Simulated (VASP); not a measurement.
Here is a VASP 6.6.1 calculation.

Contents of INCAR:

```
SYSTEM = B15N16
  PREC = Accurate
  ENCUT = 520
  EDIFF = 1E-6
  ISMEAR = -1
  SIGMA = 0.01
  LREAL = Auto
  LASPH = .True.
  NELM = 200
  ALGO = Normal
  ISIF = 2
  LWAVE = .False.
  LCHARG = .True.
  ISPIN = 2
  MAGMOM = 0 0 0 0 0 0 0 0 0 0 0 0 0 0 0 0.12 0.03 0.01 0.01 0.03 0.17 0.03 0.01 0.01 0.03 0.06 0.01 0.01 0.01 0.01 0.17
  LORBIT = 11
  NUPDOWN = 1.0
  GGA = PE
  LELF = .True.
  LVHAR = .True.
  NBANDS = 88
  NELECT = 127.0
  GGA_COMPAT = .False.
```

KPOINTS

```
Automatic mesh
0
Gamma
  1 1 1
  0 0 0
```

The input POSCAR:

```
B15N16
1.0
   -3.6241103800      3.6241103800     -3.6241103800
    3.6241103800      3.6241103800      3.6241103800
    3.6241103800     -3.6241103800     -3.6241103800
B N
15 16
Direct
   -0.0031799528     -0.0042273823      0.0018983969
    0.0087007560      0.2508073443      0.7503725645
    0.0068863797      0.5040748786      0.5000761042
    0.0015617626      0.7574039453      0.2497974413
    0.2518627758      0.0076616044      0.7503744960
    0.2500903408      0.4993255752      0.2569598887
    0.2509809042      0.7499154868      0.0000874697
    0.5051376222      0.0058770285      0.5000966610
    0.5003765917      0.2490346334      0.2569769964
    0.4950670128      0.4940133749     -0.0016623390
    0.4932498772      0.7424856635      0.7432378481
    0.7584262652      0.0004935004      0.2497771605
    0.7509761609      0.2499500305      0.0001131312
    0.7435260567      0.4921625759      0.7432179811
    0.7509769887      0.7499461151      0.5001183215
   -0.0217522348     -0.0227893169      0.2246696195
   -0.0006622315      0.2492713812      0.0029011258
    0.0054188471      0.5015760585      0.7510876366
   -0.0002628231      0.7547690918      0.5001048009
    0.2503251570     -0.0016971061      0.0029034712
    0.2536919143      0.2526544183      0.7755842690
    0.2482669968      0.5226957243      0.5001210807
    0.2516260280      0.7533960652      0.2491215513
    0.5026194870      0.0043730732      0.7510902579
    0.5237099042      0.2472283971      0.5001157001
    0.5022295982      0.5011887911      0.2561801112
    0.4965428233      0.7464866454     -0.0026845209
    0.7558185907     -0.0013085970      0.5001099056
    0.7544383899      0.2505932228      0.2491236208
    0.7475223478      0.4954937382     -0.0026992831
    0.7461422850      0.7450983046      0.7440199710
```

Potentials or basis: VASP PAW PBE potentials, release 64 (B, N).

Command:

```bash
$ cat potpaw_PBE.64/B/POTCAR potpaw_PBE.64/N/POTCAR > POTCAR
$ mpirun -np 1 vasp_gam > vasp.out
```

(1) What does it give for the largest force?

Answers

(1) 0.024 eV/Å.

Caveat: the k points lie up to 1.23 Å⁻¹ apart; the cell carries a net charge on a neutralising background, which shifts energy and pressure; the total moment is fixed, so each spin has its own Fermi level.

The PBE single point behind this (31 atoms in its input) took 81 s of wall time on one MPI rank of AMD EPYC 9R45 (Zen 5). The host was shared, so the time is rough.
